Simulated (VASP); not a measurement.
# SnTeSe in VASP: further runs, part 2 of 2

VASP 6.6.1. Earlier steps stand in the parts before.

## (3) Single point, PBE+D3(BJ)

Input file INCAR:

```
SYSTEM = SnTeSe
PREC = Accurate
ENCUT = 400
EDIFF = 1E-6
ISMEAR = 0
SIGMA = 0.1
LREAL = .False.
LASPH = .True.
NELM = 120
ALGO = Normal
ISIF = 2
LWAVE = .False.
LCHARG = .True.
LDIPOL = .True.
IDIPOL = 3
DIPOL = 0.5 0.5 0.500
GGA = PE
IVDW = 12
LELF = .True.
LVHAR = .True.
LVACPOTAV = .True.
NBANDS = 20
GGA_COMPAT = .False.
NELMDL = -8
```

Input file KPOINTS:

```
regular mesh
0
Gamma
  12 12 1
  0 0 0
```

Input file POSCAR:

```
SnTeSe
1.0
    3.8300000000      0.0000000000      0.0000000000
   -1.9150000000      3.3168772965      0.0000000000
    0.0000000000      0.0000000000     32.0000000000
Sn Se Te
1 1 1
Direct
    0.0000000000      0.0000000000      0.5031976772
    0.3333333333      0.6666666667      0.5538239787
    0.6666666667      0.3333333333      0.4431364787
```

Potentials or basis: VASP PAW PBE potentials, release 64 (Sn_d, Se, Te).

The run is started by

```sh
$ cat potpaw_PBE.64/Sn_d/POTCAR potpaw_PBE.64/Se/POTCAR potpaw_PBE.64/Te/POTCAR > POTCAR
$ mpirun -np 1 vasp_std > vasp.out
```

OUTCAR:

```text
SYSTEM = SnTeSe
   PREC = Accurate
   ENCUT = 400
   EDIFF = 1E-6
   ISMEAR = 0
   LREAL = .False.
   LASPH = .True.
   NELM = 120
   ISIF = 2
   GGA = PE
   IVDW = 12
   NELMDL = -8
 IVDW          = 12

 ion  position               nearest neighbor table
   1  0.000  0.000  0.503-   2 2.74   2 2.74   2 2.74   3 2.93   3 2.93   3 2.93
   2  0.333  0.667  0.554-   1 2.74   1 2.74   1 2.74
   3  0.667  0.333  0.443-   1 2.93   1 2.93   1 2.93

  LATTYP: Found a hexagonal cell.
 ALAT       =     3.8300000000
 C/A-ratio  =     8.3550913838

  Lattice vectors:

 A1 = (   3.8300000000,   0.0000000000,   0.0000000000)
 A2 = (  -1.9150000000,   3.3168772965,   0.0000000000)
 A3 = (   0.0000000000,   0.0000000000,  32.0000000000)

Analysis of symmetry for initial positions (statically):
=====================================================================
 Subroutine PRICEL returns:
 Original cell was already a primitive cell.

 Routine SETGRP: Setting up the symmetry group for a
 hexagonal supercell.

 Subroutine GETGRP returns: Found  6 space group operations
 (whereof  6 operations were pure point group operations)
 out of a pool of 24 trial point group operations.

[... 163 lines left out ...]
 E-fermi :  -2.6450     XC(G=0):  -2.3444

 val. band max:       -2.7194503697   @ k =   0.0833   0.0833   0.0000
 cond. band min:      -2.6318060476   @ k =   0.1667  -0.0000   0.0000
 fundamental gap:      0.0876443221
 Fermi energy:        -2.6450138397

 k-point     1 :       0.0000    0.0000    0.0000
  band No.  band energies     occupation
      1     -24.4536      2.00000
      2     -24.4536      2.00000
      3     -24.4071      2.00000
      4     -24.4012      2.00000
      5     -24.4012      2.00000
      6     -16.5353      2.00000
[... 426 lines left out ...]
     19       5.1086      0.00000
     20       5.1222      0.00000

------------------------ aborting loop because EDIFF is reached ----------------------------------------

 Edisp (eV)   -0.85624

 E8    (eV) :    -0.4117

  FORCE on cell =-STRESS in cart. coord.  units (eV):
  Direction    XX          YY          ZZ          XY          YZ          ZX
  --------------------------------------------------------------------------------------
  -------------------------------------------------------------------------------------
  Total       1.33372     1.33372    -0.48766     0.00000     0.00000     0.00000
  in kB       5.25650     5.25650    -1.92200     0.00000     0.00000     0.00000
  external pressure =        2.86 kB  Pullay stress =        0.00 kB

 VOLUME and BASIS-vectors are now :
 -----------------------------------------------------------------------------
  energy-cutoff  :      400.00
  volume of cell :      406.52
      direct lattice vectors                 reciprocal lattice vectors
     3.830000000  0.000000000  0.000000000     0.261096606  0.150744196  0.000000000
    -1.915000000  3.316877296  0.000000000     0.000000000  0.301488391  0.000000000
     0.000000000  0.000000000 32.000000000     0.000000000  0.000000000  0.031250000

 POSITION                                       TOTAL-FORCE (eV/Angst)
 -----------------------------------------------------------------------------------
      0.00000      0.00000     16.10233         0.000000      0.000000      0.152349
     -0.00000      2.21125     17.72237        -0.000000     -0.000000     -0.213089
      1.91500      1.10563     14.18037         0.000000      0.000000      0.060740
 -----------------------------------------------------------------------------------
    total drift:                               -0.000000     -0.000000     -0.002603

  FREE ENERGIE OF THE ION-ELECTRON SYSTEM (eV)
  ---------------------------------------------------
  free  energy   TOTEN  =       -11.7786491892 eV

  energy  without entropy=      -11.7709412616  energy(sigma->0) =      -11.77479523

 vacuum level on the upper side and lower side of the slab         2.424         2.019
```

stdout:

```text
POSCAR found type information on POSCAR SnSeTe
 POSCAR found :  3 types and       3 ions
 scaLAPACK will be used
 LDA part: xc-table for (Slater+PW92), standard interpolation
 POSCAR, INCAR and KPOINTS ok, starting setup
 FFT: planning ... GRIDC
 FFT: planning ... GRID_SOFT
 FFT: planning ... GRID
 WAVECAR not read
 entering main loop
 -----------------------------------------------------------------------------
|                                                                             |
|           W    W    AA    RRRRR   N    N  II  N    N   GGGG   !!!           |
|           W    W   A  A   R    R  NN   N  II  NN   N  G    G  !!!           |
|           W    W  A    A  R    R  N N  N  II  N N  N  G       !!!           |
|           W WW W  AAAAAA  RRRRR   N  N N  II  N  N N  G  GGG   !            |
|           WW  WW  A    A  R   R   N   NN  II  N   NN  G    G                |
|           W    W  A    A  R    R  N    N  II  N    N   GGGG   !!!           |
|                                                                             |
|     Did not find any points to average over, which means that no vacuum     |
|     field-free region was found. Please increase the size of  your cell     |
|     in the dimension of the dipole correction to obtain accurate            |
|     workfunction values.                                                    |
|                                                                             |
 -----------------------------------------------------------------------------
```

Run time: 5.6 min. Hardware: 1 thread of Intel Xeon (Emerald Rapids), shared host; peak memory 0.49 GiB.

Results:

```yaml
Free_energy: -11.7786 eV
Largest_force: 0.213 eV/Å
Band_gap_on_the_k_mesh: zero (bands 13 and 14 overlap by 0.62 eV)
Dispersion_energy_per_atom: -0.285 eV
```

Forces in eV/Å, atoms in the order of the input:
```
Sn   0.000  0.000  0.152
Se   0.000  0.000 -0.213
Te   0.000  0.000  0.061
```

Caveat: spin-orbit coupling is left out, which moves the levels of the heavy elements.

## (4) Single point, PBE+D3(BJ)

This run uses another cell than the first one.

Input file INCAR:

```
SYSTEM = SnTeSe
  ALGO = Normal
  DIPOL = 0.5 0.5 0.500
  EDIFF = 1E-6
  ENCUT = 400
  GGA = PE
  GGA_COMPAT = .False.
  IDIPOL = 3
  ISIF = 2
  ISMEAR = 0
  IVDW = 12
  LASPH = .True.
  LCHARG = .False.
  LDIPOL = .True.
  LREAL = .False.
  LWAVE = .False.
  NBANDS = 20
  NELM = 120
  NELMDL = -8
  PREC = Accurate
  SIGMA = 0.1
```

Input file KPOINTS:

```
k-points
0
Gamma
  12 12 1
  0 0 0
```

Input file POSCAR:

```
SnTeSe
1.0
    4.0400000000      0.0000000000      0.0000000000
   -2.0200000000      3.4987426313      0.0000000000
    0.0000000000      0.0000000000     32.0000000000
Sn Se Te
1 1 1
Direct
    0.0000000000      0.0000000000      0.5029606061
    0.3333333333      0.6666666667      0.5510427287
    0.6666666667      0.3333333333      0.4459177287
```

The run is started by

```sh
$ cat potpaw_PBE.64/Sn_d/POTCAR potpaw_PBE.64/Se/POTCAR potpaw_PBE.64/Te/POTCAR > POTCAR
$ mpirun -np 1 vasp_std > vasp.out
```

It took 4.8 min on 1 thread of Intel Xeon 8481C, shared host; peak memory 0.5 GiB.

The run converged. Its results:

```
Free energy                : -11.7869 eV
Largest force              : 0.131 eV/Å
Band gap on the k mesh     : zero (bands 13 and 14 overlap by 0.12 eV)
Dispersion energy per atom : -0.260 eV
```

Forces in eV/Å, atoms in the order of the input:
```
Sn   0.000  0.000 -0.130
Se   0.000  0.000 -0.001
Te   0.000  0.000  0.131
```

Levels at points of the mesh, in eV from the Fermi level:
```
           k point  band 11  band 12  band 13  band 14  band 15  band 16
(0.00, 0.00, 0.00)    -1.22     0.03     0.03     0.56     2.61     3.51
(0.50, 0.00, 0.00)    -2.55    -1.08    -0.56    -0.09     3.28     4.32
```

Caveat: spin-orbit coupling is left out, which moves the levels of the heavy elements.

## (5) Single point, PBE+D3(BJ)

This run uses another cell than the first one.

Input file INCAR:

```
SYSTEM = SnTeSe
ALGO     = Normal         ! electronic algorithm
DIPOL    = 0.5 0.5 0.500
EDIFF    = 1E-6           ! SCF threshold, eV
ENCUT    = 400            ! plane-wave cutoff, eV
GGA      = PE             ! functional
GGA_COMPAT= .FALSE.      
IDIPOL   = 3            
ISIF     = 2              ! what is computed and relaxed
ISMEAR   = 0              ! smearing method
IVDW     = 12             ! dispersion correction
LASPH    = .TRUE.         ! aspherical terms in the spheres
LCHARG   = .TRUE.         ! write CHGCAR
LDIPOL   = .TRUE.       
LELF     = .TRUE.         ! ELF
LREAL    = .FALSE.        ! projectors in reciprocal space
LVACPOTAV= .TRUE.       
LVHAR    = .TRUE.       
LWAVE    = .FALSE.        ! write WAVECAR
NBANDS   = 20             ! bands
NELM     = 120            ! most SCF steps
NELMDL   = -8           
PREC     = Accurate       ! precision mode
SIGMA    = 0.1            ! smearing width, eV
```

Input file KPOINTS:

```
k-points
0
G
  12 12 1
  0 0 0
```

Input file POSCAR:

```
SnTeSe
1.0
    3.7770000000      0.0000000000      0.0000000000
   -1.8885000000      3.2709779501      0.0000000000
    0.0000000000      0.0000000000     32.0000000000
Sn Se Te
1 1 1
Direct
    0.0000000000      0.0000000000      0.5032762569
    0.3333333333      0.6666666667      0.5547458537
    0.6666666667      0.3333333333      0.4422146037
```

Potentials or basis: VASP PAW PBE potentials, release 64 (Sn_d, Se, Te).

The run is started by

```sh
$ cat potpaw_PBE.64/Sn_d/POTCAR potpaw_PBE.64/Se/POTCAR potpaw_PBE.64/Te/POTCAR > POTCAR
$ mpirun -np 1 vasp_std > vasp.out
```

OUTCAR:

```text
SYSTEM = SnTeSe
   EDIFF = 1E-6
   ENCUT = 400
   GGA = PE
   ISIF = 2
   ISMEAR = 0
   IVDW = 12
   LASPH = .TRUE.
   LREAL = .FALSE.
   NELM = 120
   NELMDL = -8
   PREC = Accurate
 IVDW          = 12

 ion  position               nearest neighbor table
   1  0.000  0.000  0.503-   2 2.73   2 2.73   2 2.73   3 2.93   3 2.93   3 2.93
   2  0.333  0.667  0.555-   1 2.73   1 2.73   1 2.73
   3  0.667  0.333  0.442-   1 2.93   1 2.93   1 2.93

  LATTYP: Found a hexagonal cell.
 ALAT       =     3.7770000000
 C/A-ratio  =     8.4723325391

[... 631 lines left out ...]
  FORCE on cell =-STRESS in cart. coord.  units (eV):
  Direction    XX          YY          ZZ          XY          YZ          ZX
  --------------------------------------------------------------------------------------
  -------------------------------------------------------------------------------------
  Total       2.05865     2.05865    -0.61427     0.00000    -0.00000     0.00000
  in kB       8.34292     8.34292    -2.48939     0.00000    -0.00000     0.00000
  external pressure =        4.73 kB  Pullay stress =        0.00 kB

 VOLUME and BASIS-vectors are now :
 -----------------------------------------------------------------------------
  energy-cutoff  :      400.00
  volume of cell :      395.34
      direct lattice vectors                 reciprocal lattice vectors
     3.777000000  0.000000000  0.000000000     0.264760392  0.152859484  0.000000000
    -1.888500000  3.270977950  0.000000000     0.000000000  0.305718967  0.000000000
     0.000000000  0.000000000 32.000000000     0.000000000  0.000000000  0.031250000

 POSITION                                       TOTAL-FORCE (eV/Angst)
 -----------------------------------------------------------------------------------
      0.00000      0.00000     16.10484         0.000000      0.000000      0.289759
     -0.00000      2.18065     17.75187        -0.000000      0.000000     -0.320485
      1.88850      1.09033     14.15087         0.000000      0.000000      0.030726
 -----------------------------------------------------------------------------------
    total drift:                                0.000000     -0.000000     -0.001129

  FREE ENERGIE OF THE ION-ELECTRON SYSTEM (eV)
  ---------------------------------------------------
  free  energy   TOTEN  =       -11.7219496866 eV

  energy  without entropy=      -11.7136298270  energy(sigma->0) =      -11.71778976

 vacuum level on the upper side and lower side of the slab         2.496         2.055
```

It took 6.6 min on 1 thread of Intel Xeon 8481C, shared host; peak memory 0.49 GiB.

What came out:

```
Free energy                : -11.7219 eV
Largest force              : 0.320 eV/Å
Band gap on the k mesh     : zero (bands 13 and 14 overlap by 0.78 eV)
Dispersion energy per atom : -0.292 eV
```

Forces on the atoms (eV/Å):
```
Sn   0.000  0.000  0.290
Se   0.000  0.000 -0.320
Te   0.000  0.000  0.031
```

Caveat: spin-orbit coupling is left out, which moves the levels of the heavy elements.

## (6) Summary

| cell | gap on the mesh (eV) | largest force (eV/Å) |
| --- | --- | --- |
| a = 3.830, b = 3.830, c = 32.000 Å, angles 90.0, 90.0, 120.0°, 3 atoms, atomic positions A | none | 1.22 |
| a = 3.830, b = 3.830, c = 32.000 Å, angles 90.0, 90.0, 120.0°, 3 atoms, atomic positions B | none | 0.21 |
| a = 4.040, b = 4.040, c = 32.000 Å, angles 90.0, 90.0, 120.0°, 3 atoms, atomic positions C | none | 0.13 |
| a = 3.777, b = 3.777, c = 32.000 Å, angles 90.0, 90.0, 120.0°, 3 atoms, atomic positions D | none | 0.32 |

Alike in all rows: task single point; level PBE+D3(BJ); potentials or basis VASP PAW PBE potentials, release 64 (Sn_d, Se, Te); no spin polarisation; k mesh 12 × 12 × 1; cutoff (eV) 400; smearing gaussian 0.1 eV.

Caveats: spin-orbit coupling is left out, which moves the levels of the heavy elements.

Absolute energies hang on the potentials; compare differences alone.

The gap in the log of VASP goes by the Fermi energy; the results here count the filled bands.